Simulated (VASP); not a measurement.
# DyRhN2 (P4/mmm) in VASP: further runs

Runs on DyRhN2. Level: PBE. Tasks: single point, relaxation of cell and atoms.

Everything below comes from runs of VASP 6.6.1. Logs are shortened: lines on timing, memory, paths and dates and some standing lists are left out, and cuts for length are marked.

### Step 1. The cell of the first run

It takes space group P4/mmm (No. 123, tetragonal). The conventional cell has a = 2.790 Å, b = 2.790 Å, c = 7.584 Å, α = 90.00°, β = 90.00°, γ = 90.00°. Dy (site symmetry 4/mmm) has 8 N at 2.76 Å and 4 Dy at 2.79 Å within 3.6 Å. Rh (site symmetry 4/mmm) has 8 N at 2.71 Å and 4 Rh at 2.79 Å within 3.6 Å. N (site symmetry 4mm) has 4 Rh at 2.71 Å and 4 Dy at 2.76 Å and 10 N at 2.79 to 3.95 Å within 4.0 Å.

The cell was built from a structure type or drawn by symmetry, and may not be a known phase.

### Step 2. Single point, PBE, collinear spin, ferromagnetic start

The input, INCAR:

```
SYSTEM = DyRhN2
  PREC = Accurate
  ENCUT = 600
  EDIFF = 1E-6
  ISMEAR = 0
  SIGMA = 0.1
  LREAL = .False.
  LASPH = .True.
  NELM = 200
  ALGO = Normal
  ISIF = 2
  LWAVE = .False.
  LCHARG = .False.
  ISPIN = 2
  MAGMOM = 0 1 0 0
  LORBIT = 11
  LMAXMIX = 6
  GGA = PE
  NBANDS = 29
  GGA_COMPAT = .False.
```

The input, KPOINTS:

```
Automatic mesh
0
Gamma
  6 6 2
  0 0 0
```

The input, POSCAR:

```
DyRhN2
1.0
    2.7899834600      0.0000000000      0.0000000000
    0.0000000000      2.7899834600      0.0000000000
    0.0000000000      0.0000000000      7.5837993900
Dy Rh N
1 1 2
Direct
    0.0000000000      0.0000000000      0.5000000000
    0.0000000000      0.0000000000      0.0000000000
    0.5000000000      0.5000000000      0.2459090100
    0.5000000000      0.5000000000      0.7540909900
```

Potentials or basis: VASP PAW PBE potentials, release 64 (Dy_3, Rh_pv, N), 4f in core.

The run is started by

```sh
$ cat potpaw_PBE.64/Dy_3/POTCAR potpaw_PBE.64/Rh_pv/POTCAR potpaw_PBE.64/N/POTCAR > POTCAR
$ mpirun -np 1 vasp_std > vasp.out
```

OUTCAR:

```text
SYSTEM = DyRhN2
   PREC = Accurate
   ENCUT = 600
   EDIFF = 1E-6
   ISMEAR = 0
   LREAL = .False.
   LASPH = .True.
   NELM = 200
   ISIF = 2
   ISPIN = 2
   LORBIT = 11
   GGA = PE

 ion  position               nearest neighbor table
   1  0.000  0.000  0.500-   3 2.76   4 2.76   3 2.76   4 2.76   3 2.76   4 2.76   3 2.76   4 2.76

   2  0.000  0.000  0.000-
   3  0.500  0.500  0.246-   1 2.76   1 2.76   1 2.76   1 2.76
   4  0.500  0.500  0.754-   1 2.76   1 2.76   1 2.76   1 2.76

  LATTYP: Found a simple tetragonal cell.
 ALAT       =     2.7899834600
 C/A-ratio  =     2.7182237812

  Lattice vectors:

 A1 = (   2.7899834600,   0.0000000000,   0.0000000000)
 A2 = (   0.0000000000,   2.7899834600,   0.0000000000)
 A3 = (   0.0000000000,   0.0000000000,   7.5837993900)

Analysis of symmetry for initial positions (statically):
=====================================================================
 Subroutine PRICEL returns:
 Original cell was already a primitive cell.

 Routine SETGRP: Setting up the symmetry group for a
 simple tetragonal supercell.

 Subroutine GETGRP returns: Found 16 space group operations
 (whereof 16 operations were pure point group operations)
 out of a pool of 16 trial point group operations.

The static configuration has the point symmetry D_4h.

Analysis of symmetry for dynamics (positions and initial velocities):
=====================================================================
 Subroutine PRICEL returns:
 Original cell was already a primitive cell.

 Routine SETGRP: Setting up the symmetry group for a
 simple tetragonal supercell.

 Subroutine GETGRP returns: Found 16 space group operations
 (whereof 16 operations were pure point group operations)
 out of a pool of 16 trial point group operations.

The dynamic configuration has the point symmetry D_4h.

Analysis of structural, dynamic, and magnetic symmetry:
=====================================================================
 Subroutine PRICEL returns:
 Original cell was already a primitive cell.

 Routine SETGRP: Setting up the symmetry group for a
 simple tetragonal supercell.

 Subroutine GETGRP returns: Found 16 space group operations
 (whereof 16 operations were pure point group operations)
 out of a pool of 16 trial point group operations.

The overall configuration has the point symmetry D_4h.

 Subroutine INISYM returns: Found 16 space group operations
 (whereof 16 operations are pure point group operations),
 and found     1 'primitive' translations
[... 121 lines left out ...]
   AEXX    =    0.0000 exact exchange contribution
   IVDW    =     0    specifies the selected vdW correction
   LEPSILON=     F    determine dielectric tensor
   LRPA    =     F    only Hartree local field effects (RPA)
 spin polarized calculation
 Gauss-broadening in eV      SIGMA  =   0.10
  energy-cutoff  :      600.00
  volume of cell :       59.03
 maximum number of plane-waves:      1998
 NGX is ok and might be reduce to    24
   NGX = 11   NGY = 11   NGZ = 31

 number of electron      33.9999999 magnetization       0.0023163

 number of electron      33.9999999 magnetization      -0.0026695

 Free energy of the ion-electron system (eV)
  ---------------------------------------------------
  ext. energy  EPLUGINS =         0.00000000
  ---------------------------------------------------
  free energy    TOTEN  =       -22.69312716 eV

  energy without entropy =      -22.67418074  energy(sigma->0) =      -22.68365395

 E-fermi :   4.8706     XC(G=0): -11.5829

 val. band max:        4.8461811099   @ k =   0.5000   0.5000   0.5000
 cond. band min:       4.8741428980   @ k =   0.1667   0.0000   0.0000
 fundamental gap:      0.0279617881
 Fermi energy:         4.8706253083

 spin component 1

 k-point     1 :       0.0000    0.0000    0.0000
  band No.  band energies     occupation
      1     -40.9412      1.00000
      2     -40.8499      1.00000
      3     -40.8499      1.00000
      4     -18.3778      1.00000
      5     -17.2783      1.00000
      6     -17.2783      1.00000
[... 629 lines left out ...]
     28      17.5468      0.00000
     29      17.5494      0.00000
 Fermi energy:         4.8706253083

 spin component 2

 k-point     1 :       0.0000    0.0000    0.0000
  band No.  band energies     occupation
      1     -40.9409      1.00000
      2     -40.8497      1.00000
      3     -40.8497      1.00000
      4     -18.3785      1.00000
      5     -17.2793      1.00000
      6     -17.2793      1.00000
[... 629 lines left out ...]
     28      17.5281      0.00000
     29      17.5470      0.00000

------------------------ aborting loop because EDIFF is reached ----------------------------------------

  FORCE on cell =-STRESS in cart. coord.  units (eV):
  Direction    XX          YY          ZZ          XY          YZ          ZX
  --------------------------------------------------------------------------------------
  -------------------------------------------------------------------------------------
  Total       -0.3378006     -0.3378006    -20.3126042      0.0000000      0.0000000      0.0000000
  in kB       -9.1681328     -9.1681328   -551.2975916      0.0000000      0.0000000      0.0000000
  external PRESSURE =    -189.8779524 kB  Pullay stress =       0.0000000 kB

 VOLUME and BASIS-vectors are now :
 -----------------------------------------------------------------------------
  energy-cutoff  :      600.00
  volume of cell :       59.03
      direct lattice vectors                 reciprocal lattice vectors
     2.789983460  0.000000000  0.000000000     0.358425064  0.000000000  0.000000000
     0.000000000  2.789983460  0.000000000     0.000000000  0.358425064  0.000000000
     0.000000000  0.000000000  7.583799390     0.000000000  0.000000000  0.131860028

 POSITION                                       TOTAL-FORCE (eV/Angst)
 -----------------------------------------------------------------------------------
      0.00000      0.00000      3.79190         0.000000      0.000000      0.000000
      0.00000      0.00000      0.00000         0.000000      0.000000      0.000000
      1.39499      1.39499      1.86492         0.000000      0.000000      0.356215
      1.39499      1.39499      5.71887        -0.000000     -0.000000     -0.356215
 -----------------------------------------------------------------------------------
    total drift:                                0.000000      0.000000      0.000000

  FREE ENERGIE OF THE ION-ELECTRON SYSTEM (eV)
  ---------------------------------------------------
  free  energy   TOTEN  =       -22.6931271555 eV

  energy  without entropy=      -22.6741807444  energy(sigma->0) =      -22.68365395

 total charge

# of ion       s       p       d       tot
------------------------------------------
    1        0.364   6.495   1.508   8.366
    2        0.216   6.115   7.006  13.337
    3        1.323   2.052   0.000   3.375
    4        1.323   2.052   0.000   3.375
--------------------------------------------------
tot          3.226  16.713   8.514  28.453

 magnetization (x)

# of ion       s       p       d       tot
------------------------------------------
    1       -0.000  -0.000  -0.001  -0.002
    2       -0.000   0.000   0.000   0.000
    3       -0.000  -0.000   0.000  -0.000
    4       -0.000  -0.000   0.000  -0.000
--------------------------------------------------
tot         -0.000  -0.001  -0.001  -0.002
```

OSZICAR:

```text
N       E                     dE             d eps       ncg     rms          rms(c)
DAV:   1     0.300100068348E+03    0.30010E+03   -0.18026E+04  2320   0.127E+03
DAV:   2    -0.758441718899E+01   -0.30768E+03   -0.29218E+03  2343   0.387E+02
DAV:   3    -0.282957403239E+02   -0.20711E+02   -0.18599E+02  2826   0.897E+01
DAV:   4    -0.290838156812E+02   -0.78808E+00   -0.78048E+00  2617   0.175E+01
[... 12 lines left out ...]
DAV:  17    -0.226930159853E+02   -0.63669E-04   -0.11076E-04  2592   0.582E-02    0.569E-02
DAV:  18    -0.226930833515E+02   -0.67366E-04   -0.11095E-04  2804   0.585E-02    0.506E-02
DAV:  19    -0.226931189956E+02   -0.35644E-04   -0.14193E-04  2779   0.658E-02    0.266E-02
DAV:  20    -0.226931262434E+02   -0.72477E-05   -0.26011E-05  2810   0.272E-02    0.128E-02
DAV:  21    -0.226931271555E+02   -0.91210E-06   -0.56892E-06  2574   0.127E-02
   1 F= -.22693127E+02 E0= -.22683654E+02  d E =-.189464E-01  mag=    -0.0020
```

It took 87 s on 1 thread of Intel Xeon Platinum 8488C (Sapphire Rapids), shared host; peak memory 0.26 GiB.

Results:

- Free energy: -22.6931 eV
- Pressure: -19.0 GPa
- Largest force: 0.356 eV/Å
- Band gap on the k mesh: zero (filled and empty bands overlap)
- Net moment: 0.00 μB per cell
- Valence electrons inside the program's atomic spheres: Dy 8.37; Rh 13.34; N 3.38

Forces on the atoms (eV/Å):
```
Dy   0.000  0.000  0.000
Rh   0.000  0.000  0.000
N    0.000  0.000  0.356
N    0.000  0.000 -0.356
```

Stress tensor (GPa, compression positive):
```
 -0.92   0.00   0.00
  0.00  -0.92   0.00
  0.00   0.00 -55.13
```

Caveat: the k points lie up to 0.41 Å⁻¹ apart, too coarse for converged energies and pressures of a metal; the magnetic or orbital state may not be the lowest; spin-orbit coupling is left out, which moves the levels of the heavy elements; the 4f electrons are frozen in the core, so they carry no moment and show no levels. With open d or f shells a metallic result of PBE can be an artefact of self-interaction; +U or a hybrid may open a gap.

### Step 3. Single point, PBE

This run uses another cell than the first one, of 11.50 Å³/atom.

The input, INCAR:

```
SYSTEM = DyRhN2
  PREC = Accurate
  ENCUT = 600
  EDIFF = 1E-6
  ISMEAR = 0
  SIGMA = 0.1
  LREAL = .FALSE.
  LASPH = .TRUE.
  NELM = 200
  ALGO = Normal
  ISIF = 2
  LWAVE = .FALSE.
  LCHARG = .FALSE.
  GGA = PE
  NBANDS = 25
  GGA_COMPAT = .FALSE.
  LMAXMIX = 6
```

The input, KPOINTS:

```
Automatic mesh
0
G
  16 16 8
  0 0 0
```

The input, POSCAR:

```
DyRhN2
1.0
    2.8711207333      0.0000000000      0.0000000000
    0.0000000000      2.8711207333      0.0000000000
    0.0000000000      0.0000000000      5.5818412799
Dy Rh N
1 1 2
Direct
    0.0000000000      0.0000000000      0.5000000000
    0.0000000000      0.0000000000      0.0000000000
    0.5000000000      0.5000000000      0.2315704380
    0.5000000000      0.5000000000      0.7684295620
```

Potentials or basis: VASP PAW PBE potentials, release 64 (Dy_3, Rh_pv, N), 4f in core.

The run is started by

```sh
$ cat potpaw_PBE.64/Dy_3/POTCAR potpaw_PBE.64/Rh_pv/POTCAR potpaw_PBE.64/N/POTCAR > POTCAR
$ mpirun -np 1 vasp_std > vasp.out
```

Wall time 3.4 min (1 thread of Intel Xeon Platinum 8488C (Sapphire Rapids), shared host); peak memory 0.43 GiB.

It converged, with:

- Free energy: -26.7058 eV
- Pressure: 0.2 GPa
- Largest force: 0.006 eV/Å
- Band gap on the k mesh: zero (bands 17 and 18 overlap by 2.12 eV)

Forces in eV/Å, atoms in the order of the input:
```
Dy   0.000  0.000  0.000
Rh   0.000  0.000  0.000
N    0.000  0.000 -0.006
N    0.000  0.000  0.006
```

Stress tensor (GPa, compression positive):
```
 0.39  0.00  0.00
 0.00  0.39  0.00
 0.00  0.00 -0.07
```

Levels at points of the mesh, in eV from the Fermi level:
| k point | band 14 | band 15 | band 16 | band 17 | band 18 | band 19 | band 20 | band 21 |
| --- | --- | --- | --- | --- | --- | --- | --- | --- |
| (0.00, 0.00, 0.00) | -1.22 | -1.22 | -1.08 | -0.86 | -0.75 | 0.99 | 0.99 | 3.76 |
| (0.50, 0.00, 0.00) | -3.12 | -1.78 | -1.12 | -0.57 | -0.03 | 0.32 | 1.03 | 6.00 |
| (0.50, 0.50, 0.00) | -3.02 | -0.27 | -0.03 | -0.02 | -0.02 | 0.03 | 4.75 | 5.59 |
| (0.00, 0.00, 0.50) | -1.89 | -1.89 | -1.62 | -1.08 | -0.96 | 1.29 | 1.29 | 2.48 |
| (0.50, 0.00, 0.50) | -2.95 | -1.67 | -1.48 | -0.20 | 0.42 | 0.56 | 1.29 | 4.67 |
| (0.50, 0.50, 0.50) | -3.64 | -1.91 | 0.03 | 1.16 | 1.16 | 1.62 | 3.03 | 5.06 |

Caveat: spin-orbit coupling is left out, which moves the levels of the heavy elements; the 4f electrons are frozen in the core, so they carry no moment and show no levels; the run has no spin polarisation.

(Continued in part 2 of 2.)
